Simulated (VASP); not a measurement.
# V (Im-3m) in VASP: further runs

Runs on V. Level: PBE. Tasks: single point.

All numbers are computed with VASP 6.6.1; they aren't measurements. Logs are shortened: lines on timing, memory, paths and dates and some standing lists are left out, and cuts for length are marked.

**1. The cell of the first run**

Symmetry: Im-3m, No. 229, cubic system. Conventional cell: a = 3.040 Å, b = 3.040 Å, c = 3.040 Å, α = 90.00°, β = 90.00°, γ = 90.00°. V (site symmetry m-3m) has 14 V at 2.63 to 3.04 Å within 3.5 Å.

**2. Single point, PBE**

Contents of INCAR:

```
SYSTEM = V
PREC = Accurate ; ENCUT = 500
EDIFF = 1E-6 ; ISMEAR = -1
SIGMA = 0.1 ; LREAL = .False.
LASPH = .True. ; NELM = 120
ALGO = Normal ; ISIF = 2
LWAVE = .False. ; LCHARG = .False.
GGA = PE ; NBANDS = 20
GGA_COMPAT = .False.
```

Contents of KPOINTS:

```
regular mesh
0
Gamma
  10 10 10
  0 0 0
```

Contents of POSCAR:

```
V
1.0
    3.0400000000      0.0000000000      0.0000000000
    0.0000000000      3.0400000000      0.0000000000
    0.0000000000      0.0000000000      3.0400000000
V
2
Direct
    0.0000000000      0.0000000000      0.0000000000
    0.5000000000      0.5000000000      0.5000000000
```

Potentials or basis: VASP PAW PBE potentials, release 64 (V_sv).

Started as:

```sh
> cat potpaw_PBE.64/V_sv/POTCAR > POTCAR
> mpirun -np 1 vasp_std > vasp.out
```

OUTCAR:

```text
SYSTEM = V
   PREC = Accurate
   ENCUT = 500
   EDIFF = 1E-6
   ISMEAR = -1
   LREAL = .False.
   LASPH = .True.
   NELM = 120
   ISIF = 2
   GGA = PE

 ion  position               nearest neighbor table
   1  0.000  0.000  0.000-   2 2.63   2 2.63   2 2.63   2 2.63   2 2.63   2 2.63   2 2.63   2 2.63

   2  0.500  0.500  0.500-   1 2.63   1 2.63   1 2.63   1 2.63   1 2.63   1 2.63   1 2.63   1 2.63

  LATTYP: Found a simple cubic cell.
 ALAT       =     3.0400000000

  Lattice vectors:

 A1 = (   3.0400000000,   0.0000000000,   0.0000000000)
 A2 = (   0.0000000000,   3.0400000000,   0.0000000000)
 A3 = (   0.0000000000,   0.0000000000,   3.0400000000)

Analysis of symmetry for initial positions (statically):
=====================================================================
 Subroutine PRICEL returns following result:

  LATTYP: Found a body centered cubic cell.
 ALAT       =     3.0400000000

  Lattice vectors:

 A1 = (   1.5200000000,   1.5200000000,  -1.5200000000)
 A2 = (  -1.5200000000,   1.5200000000,   1.5200000000)
 A3 = (   1.5200000000,  -1.5200000000,   1.5200000000)

   2 primitive cells build up your supercell.

 Routine SETGRP: Setting up the symmetry group for a
 simple cubic supercell.

 Subroutine GETGRP returns: Found 48 space group operations
 (whereof 48 operations were pure point group operations)
 out of a pool of 48 trial point group operations.

The static configuration has the point symmetry O_h .

Analysis of symmetry for dynamics (positions and initial velocities):
=====================================================================
 Subroutine PRICEL returns following result:

  LATTYP: Found a body centered cubic cell.
 ALAT       =     3.0400000000

  Lattice vectors:

 A1 = (   1.5200000000,   1.5200000000,  -1.5200000000)
 A2 = (  -1.5200000000,   1.5200000000,   1.5200000000)
 A3 = (   1.5200000000,  -1.5200000000,   1.5200000000)

   2 primitive cells build up your supercell.

 Routine SETGRP: Setting up the symmetry group for a
 simple cubic supercell.

 Subroutine GETGRP returns: Found 48 space group operations
 (whereof 48 operations were pure point group operations)
 out of a pool of 48 trial point group operations.

The dynamic configuration has the point symmetry O_h .

 Subroutine INISYM returns: Found 48 space group operations
 (whereof 48 operations are pure point group operations),
 and found     2 'primitive' translations
[... 87 lines left out ...]
   ISPIN  =      1    spin polarized calculation?
   LNONCOLLINEAR =      F non collinear calculations
   LSORBIT =      F    spin-orbit coupling
   LASPH  =      T    aspherical Exc in radial PAW
   ENCUT  =  500.0 eV  36.75 Ry    6.06 a.u.   5.54  5.54  5.54*2*pi/ulx,y,z
   NELM   =    120;   NELMIN=  2; NELMDL= -5     # of ELM steps
   EDIFF  = 0.1E-05   stopping-criterion for ELM
   LREAL  =      F    real-space projection
   EDIFFG = 0.1E-04   stopping-criterion for IOM
   NSW    =      0    number of steps for IOM
   IBRION =     -1    ionic relax: 0-MD 1-quasi-New 2-CG
   NFREE  =      0    steps in history (QN), initial steepest desc. (CG)
   ISIF   =      2    stress and relaxation
   ISYM   =      2    0-nonsym 1-usesym 2-fastsym
   POTIM  = 0.5000    time-step for ionic-motion
   TEBEG  =    0.0;   TEEND  =   0.0 temperature during run
   PSTRESS=    0.0 pullay stress
   NELECT =      26.0000    total number of electrons
   NUPDOWN=      -1.0000    fix difference up-down
   EMIN   =  10.00;   EMAX   =-10.00  energy-range for DOS
   EFERMI =   0.00;   METHOD = LEGACY
   ISMEAR =    -1;   SIGMA  =   0.10  broadening in eV -4-tet -1-fermi 0-gaus
   EFERMI_NEDOS =   21; number of points for ismear=-14 and -15
   IALGO  =     38    algorithm
   IMIX   =      4    mixing-type and parameters
     AMIX     =   0.40;   BMIX     =  1.00
     AMIX_MAG =   1.60;   BMIX_MAG =  1.00
  volume/ion in A,a.u.               =      14.05        94.80
  Fermi-wavevector in a.u.,A,eV,Ry     =   1.595361  3.014796 34.629241  2.545177
  Thomas-Fermi vector in A             =   2.693292
   LORBIT       =      0    0 simple, 1 ext, 2 COOP (PROOUT), +10 PAW based schemes
   GGA     = PE    functional components
   LHFCALC =     F    Hartree Fock is set to
   AEXX    =    0.0000 exact exchange contribution
   IVDW    =     0    specifies the selected vdW correction
   LEPSILON=     F    determine dielectric tensor
   LRPA    =     F    only Hartree local field effects (RPA)
 non-spin polarized calculation
  energy-cutoff  :      500.00
  volume of cell :       28.09
 maximum number of plane-waves:       739
 NGX is ok and might be reduce to    24

 number of electron      25.9999992 magnetization

 Free energy of the ion-electron system (eV)
  ---------------------------------------------------
  ext. energy  EPLUGINS =         0.00000000
  ---------------------------------------------------
  free energy    TOTEN  =       -18.01856063 eV

  energy without entropy =      -17.89874531  energy(sigma->0) =      -17.95865297

 E-fermi :   9.2139     XC(G=0): -12.6786

 val. band max:        9.2029943203   @ k =   0.5000   0.3000   0.0000
 cond. band min:       9.2245152756   @ k =   0.4000   0.2000   0.1000
 fundamental gap:      0.0215209553
 Fermi energy:         9.2138949114

 k-point     1 :       0.0000    0.0000    0.0000
  band No.  band energies     occupation
      1     -54.5747      2.00000
      2     -54.2913      2.00000
      3     -28.4799      2.00000
      4     -28.4799      2.00000
      5     -28.4799      2.00000
      6     -27.9392      2.00000
[... 541 lines left out ...]
     19      12.3493      0.00000
     20      15.2593      0.00000

 [... further k-points ...]

------------------------ aborting loop because EDIFF is reached ----------------------------------------

  FORCE on cell =-STRESS in cart. coord.  units (eV):
  Direction    XX          YY          ZZ          XY          YZ          ZX
  --------------------------------------------------------------------------------------
  -------------------------------------------------------------------------------------
  Total       -1.1815270     -1.1815270     -1.1815270      0.0000000      0.0000000     -0.0000000
  in kB      -67.3803846    -67.3803846    -67.3803846      0.0000000      0.0000000     -0.0000000
  external PRESSURE =     -67.3803846 kB  Pullay stress =       0.0000000 kB

 VOLUME and BASIS-vectors are now :
 -----------------------------------------------------------------------------
  energy-cutoff  :      500.00
  volume of cell :       28.09
      direct lattice vectors                 reciprocal lattice vectors
     3.040000000  0.000000000  0.000000000     0.328947368  0.000000000  0.000000000
     0.000000000  3.040000000  0.000000000     0.000000000  0.328947368  0.000000000
     0.000000000  0.000000000  3.040000000     0.000000000  0.000000000  0.328947368

 POSITION                                       TOTAL-FORCE (eV/Angst)
 -----------------------------------------------------------------------------------
      0.00000      0.00000      0.00000         0.000000      0.000000     -0.000000
      1.52000      1.52000      1.52000        -0.000000     -0.000000      0.000000
 -----------------------------------------------------------------------------------
    total drift:                                0.000000      0.000000     -0.000000

  FREE ENERGIE OF THE ION-ELECTRON SYSTEM (eV)
  ---------------------------------------------------
  free  energy   TOTEN  =       -18.0185606328 eV

  energy  without entropy=      -17.8987453143  energy(sigma->0) =      -17.95865297
```

Run time: 18 s. Hardware: 1 thread of Intel Xeon 8481C, shared host; peak memory 0.15 GiB.

Results:

* Free energy: -18.0186 eV
* Pressure: -6.7 GPa
* Band gap on the k mesh: zero (bands 13 and 14 overlap by 2.57 eV)

Levels at points of the mesh, in eV from the Fermi level:
| k point | band 11 | band 12 | band 13 | band 14 | band 15 | band 16 |
| --- | --- | --- | --- | --- | --- | --- |
| (0.00, 0.00, 0.00) | -2.82 | 0.38 | 0.38 | 0.38 | 2.29 | 2.29 |
| (0.50, 0.00, 0.00) | -0.51 | -0.51 | 0.79 | 0.79 | 0.79 | 0.79 |
| (0.50, 0.50, 0.00) | -1.07 | -1.07 | 1.48 | 1.48 | 2.28 | 2.28 |
| (0.50, 0.50, 0.50) | -1.09 | -1.09 | -1.09 | -1.09 | 2.68 | 2.68 |

Caveat: the cell stands under tension.

**3. Single point, PBE, collinear spin, zero start**

Contents of INCAR:

```
ALGO = Normal
EDIFF = 1E-6
ENCUT = 500
GGA = PE
GGA_COMPAT = F
ISIF = 2
ISMEAR = -1
ISPIN = 2
LASPH = T
LCHARG = F
LMAXMIX = 4
LORBIT = 11
LREAL = F
LWAVE = F
MAGMOM = 0 0
NBANDS = 24
NELM = 200
PREC = Accurate
SIGMA = 0.1
```

Contents of KPOINTS:

```
k-points
0
Gamma
  10 10 10
```

POSCAR is that of step 2.

Potentials or basis: VASP PAW PBE potentials, release 64 (V_sv).

Started as:

```sh
> cat potpaw_PBE.64/V_sv/POTCAR > POTCAR
> mpirun -np 1 vasp_std > vasp.out
```

It took 41 s on 1 thread of Intel Xeon 8481C, shared host; peak memory 0.17 GiB.

Results (log left out):

```
Free energy                                           : -18.0186 eV
Pressure                                              : -6.7 GPa
Band gap on the k mesh                                : zero (filled and empty bands overlap)
Net moment                                            : 0.00 μB per cell
Valence electrons inside the program's atomic spheres : V 11.58
```

Levels at points of the mesh, in eV from the Fermi level:
Spin up:
```
           k point  band 9  band 10  band 11  band 12  band 13  band 14  band 15  band 16  band 17  band 18
(0.00, 0.00, 0.00)   -6.51    -2.82    -2.82     0.38     0.38     0.38     2.29     2.29     3.50     3.50
(0.50, 0.00, 0.00)   -2.90    -2.90    -0.51    -0.51     0.79     0.79     0.79     0.79     1.85     1.85
(0.50, 0.50, 0.00)   -3.05    -3.05    -1.07    -1.07     1.48     1.48     2.28     2.28     2.62     2.62
(0.50, 0.50, 0.50)   -1.10    -1.10    -1.10    -1.10    -1.10    -1.10     2.68     2.68     2.68     2.68
```
Spin down:
```tsv
k point	band 10	band 11	band 12	band 13	band 14	band 15	band 16	band 17
(0.00, 0.00, 0.00)	-2.82	-2.82	0.38	0.38	0.38	2.29	2.29	3.50
(0.50, 0.00, 0.00)	-2.90	-0.51	-0.51	0.79	0.79	0.79	0.79	1.85
(0.50, 0.50, 0.00)	-3.05	-1.07	-1.07	1.48	1.48	2.28	2.28	2.62
(0.50, 0.50, 0.50)	-1.10	-1.10	-1.10	-1.10	-1.10	2.68	2.68	2.68
```

Caveat: the cell stands under tension; no moment was typed at the start, so none could form.

**4. Single point, PBE, collinear spin, ferromagnetic start**

Contents of INCAR:

```
SYSTEM = V
PREC     = Accurate       ! precision mode
ENCUT    = 500            ! plane-wave cutoff, eV
EDIFF    = 1E-6           ! SCF threshold, eV
ISMEAR   = -1             ! smearing method
SIGMA    = 0.1            ! smearing width, eV
LREAL    = .False.        ! projectors in reciprocal space
LASPH    = .True.         ! aspherical terms in the spheres
NELM     = 200            ! most SCF steps
ALGO     = Normal         ! electronic algorithm
ISIF     = 2              ! what is computed and relaxed
LWAVE    = .False.        ! write WAVECAR
LCHARG   = .False.        ! write CHGCAR
ISPIN    = 2              ! spin polarisation
MAGMOM   = 2 2            ! initial moments
LORBIT   = 11             ! projections on sites
LMAXMIX  = 4              ! l up to which the mixer works
GGA      = PE             ! functional
NBANDS   = 24             ! bands
GGA_COMPAT= .False.
```

Contents of KPOINTS:

```
Automatic mesh
0
Gamma
  10 10 10
  0 0 0
```

POSCAR is that of step 3.

Started as:

```sh
> cat potpaw_PBE.64/V_sv/POTCAR > POTCAR
> mpirun -np 1 vasp_std > vasp.out
```

Run time: 44 s. Hardware: 1 thread of Intel Xeon 8481C, shared host; peak memory 0.18 GiB.

It converged, with:

```
Free energy                                           : -18.0186 eV
Pressure                                              : -6.7 GPa
Band gap on the k mesh                                : zero (filled and empty bands overlap)
Net moment                                            : 0.00 μB per cell
Valence electrons inside the program's atomic spheres : V 11.58
```

Levels at points of the mesh, in eV from the Fermi level:
Spin up:
```tsv
k point	band 9	band 10	band 11	band 12	band 13	band 14	band 15	band 16	band 17	band 18
(0.00, 0.00, 0.00)	-6.51	-2.82	-2.82	0.38	0.38	0.38	2.29	2.29	3.50	3.50
(0.50, 0.00, 0.00)	-2.90	-2.90	-0.51	-0.51	0.79	0.79	0.79	0.79	1.85	1.85
(0.50, 0.50, 0.00)	-3.05	-3.05	-1.07	-1.07	1.48	1.48	2.28	2.28	2.62	2.62
(0.50, 0.50, 0.50)	-1.10	-1.10	-1.10	-1.10	-1.10	-1.10	2.68	2.68	2.68	2.68
```
Spin down:
```
           k point  band 11  band 12  band 13  band 14  band 15  band 16
(0.00, 0.00, 0.00)    -2.82     0.38     0.38     0.38     2.29     2.29
(0.50, 0.00, 0.00)    -0.51    -0.51     0.79     0.79     0.79     0.79
(0.50, 0.50, 0.00)    -1.07    -1.07     1.48     1.48     2.28     2.28
(0.50, 0.50, 0.50)    -1.09    -1.09    -1.09    -1.09     2.68     2.68
```

Caveat: the cell stands under tension; the moments typed at the start vanished in this run.

**5. Summary**

| spin | gap on the mesh (eV) | pressure (GPa) | moment (μB) |
| --- | --- | --- | --- |
| off | none | -6.7 | - |
| collinear, zero start | none | -6.7 | 0.00 |
| collinear, ferromagnetic start | none | -6.7 | 0.00 |

Alike in all rows: task single point; level PBE; potentials or basis VASP PAW PBE potentials, release 64 (V_sv); cell as given; k mesh 10 × 10 × 10; cutoff (eV) 500; smearing fermi-dirac 0.1 eV.

Caveats: the cell stands under tension; no moment was typed at the start, so none could form (at least some runs); the moments typed at the start vanished in this run (at least some runs).

Absolute energies hang on the potentials; compare differences alone.

The gap in the log of VASP goes by the Fermi energy; the results here count the filled bands.